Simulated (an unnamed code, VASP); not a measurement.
## SnPt3 in VASP and in the unnamed code

```
Sn Pt
1.0
     3.92000    0.00000    0.00000
     0.00000    3.92000    0.00000
     0.00000    0.00000    4.00000
Sn Pt
1 3
Cartesian
  0.0000 0.0000 0.0000
  0.0000 1.9600 2.0000
  1.9600 0.0000 2.0000
  1.9600 1.9600 0.0000
```

Change from the starting cell: equal xx and yy strain of -2 %.

Alike in both runs: task single point; functional LDA; k mesh 8 × 8 × 8; occupations fermi-dirac, width 0.05 eV; no spin polarisation.

|  | VASP | unnamed code |
| --- | --- | --- |
| version | VASP 6.6.1 | unnamed code |
| potentials or method | VASP PAW LDA potentials, release 64 (Sn_d, Pt), cutoff 500 eV | all-electron LAPW, scalar-relativistic |

```csv
,VASP,unnamed code,unnamed code less VASP
pressure (GPa),7.6,6.6,-0.95
"traceless stress, the component that is largest in VASP (GPa)",-1.97,-1.94,+0.021
```

LDA's correlation is that of Perdew and Zunger in VASP and of Perdew and Wang (1992) in the unnamed code. The unnamed code ran all-electron here, and VASP with PAW potentials.

Spin-orbit coupling is off throughout.

How long it took:

|  | VASP | unnamed code |
| --- | --- | --- |
| wall time | not given | 195 s |
| run on | 1 core | 1 thread |
| processor | Intel Xeon 8259CL | Arm Neoverse V2 |
| launch command | `mpirun -np 1 vasp_std > vasp.out` | `dft run input.yaml --threads 1 --pin off --max-ram 4096MiB --backend cpu --events-out ev --progress --plain --runs-dir out` |

Each time is that of a single run on a host shared with other jobs, which can slow it. A time includes anything else that the run computed. The unnamed code was a development build.
